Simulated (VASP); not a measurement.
# PbSe (P6_3/mmc) in VASP: a series of runs

Runs on PbSe. Level: PBE. Tasks: single point.

All numbers are computed with VASP 6.6.1; they aren't measurements. Logs are shortened: lines on timing, memory, paths and dates and some standing lists are left out, and cuts for length are marked.

### 1 The cell of the first run

The structure is hexagonal, space group P6_3/mmc (No. 194). Conventional cell: a = 3.768 Å, b = 3.768 Å, c = 7.073 Å, α = 90.00°, β = 90.00°, γ = 120.00°. Pb (site symmetry -6m2) has 6 Se at 2.80 Å and 6 Pb at 3.77 Å within 3.8 Å. Se (site symmetry -3m) has 6 Pb at 2.80 Å and 8 Se at 3.54 to 3.77 Å within 3.8 Å.

The cell was generated, and may not be a known phase.

### 2 Single point, PBE

The input, INCAR:

```
PREC = Accurate
ENCUT = 520
EDIFF = 1E-6
ISMEAR = 0
SIGMA = 0.1
LREAL = F
LASPH = T
NELM = 100
ALGO = Normal
ISIF = 2
LWAVE = F
LCHARG = F
GGA = PE
NBANDS = 28
```

The input, KPOINTS:

```
Automatic mesh
0
Gamma
  6 6 4
```

The input, POSCAR:

```
PbSe
1.0
    3.7676732500      0.0000000000      0.0000000000
   -1.8838366300      3.2629007500      0.0000000000
    0.0000000000      0.0000000000      7.0728428100
Pb Se
2 2
Direct
    0.6666666700      0.3333333300      0.7500000000
    0.3333333300      0.6666666700      0.2500000000
    0.0000000000      0.0000000000      0.0000000000
    0.0000000000      0.0000000000      0.5000000000
```

Potentials or basis: VASP PAW PBE potentials, release 64 (Pb_d, Se).

The run is started by

```
cat potpaw_PBE.64/Pb_d/POTCAR potpaw_PBE.64/Se/POTCAR > POTCAR
mpirun -np 1 vasp_std > vasp.out
```

OUTCAR:

```text
PREC = Accurate
   ENCUT = 520
   EDIFF = 1E-6
   ISMEAR = 0
   LREAL = F
   LASPH = T
   NELM = 100
   ISIF = 2
   GGA = PE

 ion  position               nearest neighbor table
   1  0.667  0.333  0.750-   3 2.80   4 2.80   3 2.80   4 2.80   3 2.80   4 2.80
   2  0.333  0.667  0.250-   3 2.80   4 2.80   3 2.80   4 2.80   3 2.80   4 2.80
   3  0.000  0.000  0.000-   1 2.80   2 2.80   1 2.80   2 2.80   1 2.80   2 2.80
   4  0.000  0.000  0.500-   1 2.80   2 2.80   1 2.80   2 2.80   1 2.80   2 2.80

  LATTYP: Found a hexagonal cell.
 ALAT       =     3.7676732500
 C/A-ratio  =     1.8772442143

  Lattice vectors:

 A1 = (   3.7676732500,   0.0000000000,   0.0000000000)
 A2 = (  -1.8838366300,   3.2629007500,   0.0000000000)
 A3 = (   0.0000000000,   0.0000000000,   7.0728428100)

Analysis of symmetry for initial positions (statically):
=====================================================================
 Subroutine PRICEL returns:
 Original cell was already a primitive cell.

 Routine SETGRP: Setting up the symmetry group for a
 hexagonal supercell.

 Subroutine GETGRP returns: Found 24 space group operations
 (whereof 12 operations were pure point group operations)
 out of a pool of 24 trial point group operations.

The static configuration has the point symmetry D_3d.
 The point group associated with its full space group is D_6h.

Analysis of symmetry for dynamics (positions and initial velocities):
=====================================================================
 Subroutine PRICEL returns:
 Original cell was already a primitive cell.

 Routine SETGRP: Setting up the symmetry group for a
 hexagonal supercell.

 Subroutine GETGRP returns: Found 24 space group operations
 (whereof 12 operations were pure point group operations)
 out of a pool of 24 trial point group operations.

The dynamic configuration has the point symmetry D_3d.
 The point group associated with its full space group is D_6h.

 Subroutine INISYM returns: Found 24 space group operations
 (whereof 12 operations are pure point group operations),
 and found     1 'primitive' translations

----------------------------------------------------------------------------------------

                                     Primitive cell

  volume of cell :      86.9503

  direct lattice vectors                    reciprocal lattice vectors
     3.767673250  0.000000000  0.000000000     0.265415797  0.153237882  0.000000000
    -1.883836630  3.262900750  0.000000000     0.000000000  0.306475764  0.000000000
     0.000000000  0.000000000  7.072842810     0.000000000  0.000000000  0.141385865

  length of vectors
     3.767673250  3.767673255  7.072842810     0.306475764  0.306475764  0.141385865

  position of ions in fractional coordinates (direct lattice)
     0.666666670  0.333333330  0.750000000
     0.333333330  0.666666670  0.250000000
     0.000000000  0.000000000  0.000000000
     0.000000000  0.000000000  0.500000000

  ion indices of the primitive-cell ions
   primitive index   ion index
                 1           1
                 2           2
                 3           3
                 4           4

----------------------------------------------------------------------------------------

 KPOINTS: Automatic mesh

Automatic generation of k-mesh.
 Grid dimensions read from file:
 generate k-points for:    6    6    4

 Generating k-lattice:

  Cartesian coordinates                     Fractional coordinates (reciprocal lattice)
     0.044235966  0.025539647  0.000000000     0.166666667  0.000000000  0.000000000
     0.000000000  0.051079294  0.000000000     0.000000000  0.166666667  0.000000000
     0.000000000  0.000000000  0.035346466     0.000000000  0.000000000  0.250000000

  Length of vectors
     0.051079294  0.051079294  0.035346466

  Shift w.r.t. Gamma in fractional coordinates (k-lattice)
     0.000000000  0.000000000  0.000000000

 Subroutine IBZKPT returns following result:
 ===========================================

 Found     21 irreducible k-points:

 Following reciprocal coordinates:
            Coordinates               Weight
  0.000000  0.000000  0.000000      1.000000
  0.166667  0.000000  0.000000      6.000000
  0.333333 -0.000000  0.000000      6.000000
  0.500000  0.000000  0.000000      3.000000
  0.166667  0.166667  0.000000      6.000000
  0.333333  0.166667  0.000000     12.000000
[... 13 lines left out ...]
  0.333333  0.166667  0.500000     12.000000
  0.333333  0.333333  0.500000      2.000000
   k-points           NKPTS =     21   k-points in BZ     NKDIM =     21   number of bands    NBANDS=     28
   number of dos      NEDOS =    301   number of ions     NIONS =      4
   total plane-waves  NPLWV =  42336
   dimension x,y,z NGX =    28 NGY =   28 NGZ =   54
   dimension x,y,z NGXF=    56 NGYF=   56 NGZF=  108
   ions per type =               2   2
   NGX,Y,Z   is equivalent  to a cutoff of  12.35, 12.35, 12.69 a.u.
   NGXF,Y,Z  is equivalent  to a cutoff of  24.71, 24.71, 25.39 a.u.
 SYSTEM =  unknown system
   PREC   = accura    normal or accurate (medium, high low for compatibility)
   ISTART =      0    job   : 0-new  1-cont  2-samecut
   ICHARG =      2    charge: 1-file 2-atom 10-const
   ISPIN  =      1    spin polarized calculation?
   LNONCOLLINEAR =      F non collinear calculations
   LSORBIT =      F    spin-orbit coupling
   LASPH  =      T    aspherical Exc in radial PAW
   ENCUT  =  520.0 eV  38.22 Ry    6.18 a.u.   7.01  7.01 13.15*2*pi/ulx,y,z
   NELM   =    100;   NELMIN=  2; NELMDL= -5     # of ELM steps
   EDIFF  = 0.1E-05   stopping-criterion for ELM
   LREAL  =      F    real-space projection
   EDIFFG = 0.1E-04   stopping-criterion for IOM
   NSW    =      0    number of steps for IOM
   IBRION =     -1    ionic relax: 0-MD 1-quasi-New 2-CG
   NFREE  =      0    steps in history (QN), initial steepest desc. (CG)
   ISIF   =      2    stress and relaxation
   ISYM   =      2    0-nonsym 1-usesym 2-fastsym
   POTIM  = 0.5000    time-step for ionic-motion
   TEBEG  =    0.0;   TEEND  =   0.0 temperature during run
   PSTRESS=    0.0 pullay stress
   NELECT =      40.0000    total number of electrons
   NUPDOWN=      -1.0000    fix difference up-down
   EMIN   =  10.00;   EMAX   =-10.00  energy-range for DOS
   EFERMI =   0.00;   METHOD = LEGACY
   ISMEAR =     0;   SIGMA  =   0.10  broadening in eV -4-tet -1-fermi 0-gaus
   EFERMI_NEDOS =   21; number of points for ismear=-14 and -15
   IALGO  =     38    algorithm
   IMIX   =      4    mixing-type and parameters
     AMIX     =   0.40;   BMIX     =  1.00
     AMIX_MAG =   1.60;   BMIX_MAG =  1.00
  volume/ion in A,a.u.               =      21.74       146.69
  Fermi-wavevector in a.u.,A,eV,Ry     =   1.263779  2.388196 21.730372  1.597137
  Thomas-Fermi vector in A             =   2.397118
   LORBIT       =      0    0 simple, 1 ext, 2 COOP (PROOUT), +10 PAW based schemes
   GGA     = PE    functional components
   LHFCALC =     F    Hartree Fock is set to
   AEXX    =    0.0000 exact exchange contribution
   IVDW    =     0    specifies the selected vdW correction
   LEPSILON=     F    determine dielectric tensor
   LRPA    =     F    only Hartree local field effects (RPA)
 non-spin polarized calculation
 Gauss-broadening in eV      SIGMA  =   0.10
  energy-cutoff  :      520.00
  volume of cell :       86.95
 maximum number of plane-waves:      2358
 NGX is ok and might be reduce to    28

 number of electron      40.0000003 magnetization

 Free energy of the ion-electron system (eV)
  ---------------------------------------------------
  ext. energy  EPLUGINS =         0.00000000
  ---------------------------------------------------
  free energy    TOTEN  =       -13.79821014 eV

  energy without entropy =      -13.79507346  energy(sigma->0) =      -13.79664180

 E-fermi :   8.4821     XC(G=0): -10.8860

 val. band max:        8.4763730305   @ k =   0.0000   0.0000   0.2500
 cond. band min:       8.9620631522   @ k =   0.3333   0.1667   0.0000
 fundamental gap:      0.4856901217
 Fermi energy:         8.4820918576

 k-point     1 :       0.0000    0.0000    0.0000
  band No.  band energies     occupation
      1      -8.7142      2.00000
      2      -8.7142      2.00000
      3      -8.6908      2.00000
      4      -8.6908      2.00000
      5      -8.6769      2.00000
      6      -8.6522      2.00000
[... 20 lines left out ...]
     27      15.1612      0.00000
     28      15.5608      0.00000

 k-point     2 :       0.1667    0.0000    0.0000
  band No.  band energies     occupation
      1      -8.7614      2.00000
      2      -8.7204      2.00000
      3      -8.7063      2.00000
      4      -8.6738      2.00000
      5      -8.6543      2.00000
      6      -8.6525      2.00000
[... 20 lines left out ...]
     27      13.6641      0.00000
     28      16.4727      0.00000

 k-point     3 :       0.3333   -0.0000    0.0000
  band No.  band energies     occupation
      1      -8.9026      2.00000
      2      -8.8404      2.00000
      3      -8.7403      2.00000
      4      -8.6813      2.00000
      5      -8.6745      2.00000
      6      -8.6001      2.00000
[... 20 lines left out ...]
     27      14.8316      0.00000
     28      15.8672      0.00000

 k-point     4 :       0.5000    0.0000    0.0000
  band No.  band energies     occupation
      1      -8.9792      2.00000
      2      -8.8753      2.00000
      3      -8.7578      2.00000
      4      -8.7041      2.00000
      5      -8.6887      2.00000
      6      -8.5896      2.00000
[... 485 lines left out ...]
     27      15.8213      0.00000
     28      15.8213      0.00000

 k-point    20 :       0.3333    0.1667    0.5000
  band No.  band energies     occupation
      1      -8.9003      2.00000
      2      -8.9003      2.00000
      3      -8.7228      2.00000
      4      -8.7228      2.00000
      5      -8.6630      2.00000
      6      -8.6630      2.00000
[... 20 lines left out ...]
     27      16.2426      0.00000
     28      16.2426      0.00000

 k-point    21 :       0.3333    0.3333    0.5000
  band No.  band energies     occupation
      1      -8.8939      2.00000
      2      -8.8939      2.00000
      3      -8.7049      2.00000
      4      -8.7049      2.00000
      5      -8.6704      2.00000
      6      -8.6704      2.00000
[... 20 lines left out ...]
     27      15.7265      0.00000
     28      15.7265      0.00000

------------------------ aborting loop because EDIFF is reached ----------------------------------------

  FORCE on cell =-STRESS in cart. coord.  units (eV):
  Direction    XX          YY          ZZ          XY          YZ          ZX
  --------------------------------------------------------------------------------------
  -------------------------------------------------------------------------------------
  Total       14.9075883     14.9075883     17.2551942     -0.0000000      0.0000000      0.0000000
  in kB      274.6925437    274.6925441    317.9503678     -0.0000004      0.0000000      0.0000000
  external PRESSURE =     289.1118185 kB  Pullay stress =       0.0000000 kB

 VOLUME and BASIS-vectors are now :
 -----------------------------------------------------------------------------
  energy-cutoff  :      520.00
  volume of cell :       86.95
      direct lattice vectors                 reciprocal lattice vectors
     3.767673250  0.000000000  0.000000000     0.265415797  0.153237882  0.000000000
    -1.883836630  3.262900750  0.000000000     0.000000000  0.306475764  0.000000000
     0.000000000  0.000000000  7.072842810     0.000000000  0.000000000  0.141385865

 POSITION                                       TOTAL-FORCE (eV/Angst)
 -----------------------------------------------------------------------------------
      1.88384      1.08763      5.30463        -0.000000     -0.000000      0.000000
     -0.00000      2.17527      1.76821         0.000000      0.000000      0.000000
      0.00000      0.00000      0.00000         0.000000      0.000000      0.000000
      0.00000      0.00000      3.53642         0.000000      0.000000      0.000000
 -----------------------------------------------------------------------------------
    total drift:                               -0.000009      0.000005      0.000000

  FREE ENERGIE OF THE ION-ELECTRON SYSTEM (eV)
  ---------------------------------------------------
  free  energy   TOTEN  =       -13.7982101373 eV

  energy  without entropy=      -13.7950734596  energy(sigma->0) =      -13.79664180
```

Wall time 30 s (1 thread of Intel Xeon 6975P-C (Granite Rapids), shared host); peak memory 0.2 GiB.

What came out:

- Free energy: -13.7982 eV
- Pressure: 28.9 GPa
- Band gap on the k mesh: zero (bands 20 and 21 overlap by 0.97 eV)

Caveat: the cell stands under pressure; spin-orbit coupling is left out, which moves the levels of the heavy elements.

### 3 Single point, PBE

The input, INCAR:

```
SYSTEM = PbSe
  PREC = Accurate
  ENCUT = 520
  EDIFF = 1E-7
  ISMEAR = 0
  SIGMA = 0.1
  LREAL = .False.
  LASPH = .True.
  NELM = 60
  ALGO = Normal
  ISIF = 2
  LWAVE = .False.
  LCHARG = .False.
  GGA = PE
  NBANDS = 50
```

The input, KPOINTS:

```
Automatic mesh
0
Gamma
  4 2 2
  0 0 0
```

The input, POSCAR:

```
PbSe
1.0
    4.2699757983      0.0000000000      0.0000000000
    0.0000000000      7.3958150297      0.0000000000
    0.0000000000      0.0000000000      7.6462674145
Pb Se
4 4
Direct
    0.5000000000      0.1666666667      0.7500000000
    0.0000000000      0.6666666667      0.7500000000
    1.0000000000      0.3333333333      0.2500000000
    0.5000000000      0.8333333333      0.2500000000
    0.0000000000      0.0000000000      0.0000000000
    0.5000000000      0.5000000000      0.0000000000
    0.0000000000      0.0000000000      0.5000000000
    0.5000000000      0.5000000000      0.5000000000
```

Potentials or basis: VASP PAW PBE potentials, release 64 (Pb_d, Se).

The run is started by

```
cat potpaw_PBE.64/Pb_d/POTCAR potpaw_PBE.64/Se/POTCAR > POTCAR
mpirun -np 1 vasp_std > vasp.out
```

Wall time 86 s (1 thread of Intel Xeon 6975P-C (Granite Rapids), shared host); peak memory 0.37 GiB.

Results (log left out):

```yaml
Free_energy: -31.8546 eV
Pressure: 0.3 GPa
Largest_force: 0.006 eV/Å
Band_gap_on_the_k_mesh: 0.18 eV
```

Forces on the atoms (eV/Å):
```
Pb   0.000 -0.006  0.000
Pb   0.000 -0.006  0.000
Pb   0.000  0.006  0.000
Pb   0.000  0.006  0.000
Se   0.000  0.000  0.000
Se   0.000  0.000  0.000
Se   0.000  0.000  0.000
Se   0.000  0.000  0.000
```

Stress tensor (GPa, compression positive):
```
0.12 0.00 0.00
0.00 0.12 0.00
0.00 0.00 0.65
```

Levels at points of the mesh, in eV from the valence-band top:
```csv
k point,band 37,band 38,band 39,band 40,band 41,band 42,band 43,band 44
"(0.00, 0.00, 0.00)",-0.62,-0.40,-0.06,0.00,0.18,1.22,1.71,1.95
"(0.50, 0.00, 0.00)",-1.75,-1.75,-0.43,-0.43,1.17,1.17,2.88,2.88
"(0.00, 0.50, 0.00)",-0.81,-0.81,-0.70,-0.70,1.91,1.91,2.40,2.40
"(0.50, 0.50, 0.00)",-0.40,-0.40,-0.06,-0.06,0.18,0.18,1.71,1.71
"(0.00, 0.00, 0.50)",-1.03,-1.03,-1.03,-1.03,2.29,2.29,3.13,3.13
"(0.50, 0.00, 0.50)",-0.64,-0.64,-0.64,-0.64,1.65,1.65,1.65,1.65
"(0.00, 0.50, 0.50)",-0.64,-0.64,-0.64,-0.64,2.01,2.01,2.01,2.01
"(0.50, 0.50, 0.50)",-1.88,-1.88,-1.88,-1.88,2.29,2.29,2.29,2.29
```

Caveat: the k points lie up to 0.42 Å⁻¹ apart; spin-orbit coupling is left out, which moves the levels of the heavy elements. A k mesh can miss the band edges.

The gap in the log of VASP goes by the Fermi energy; the results here count the filled bands.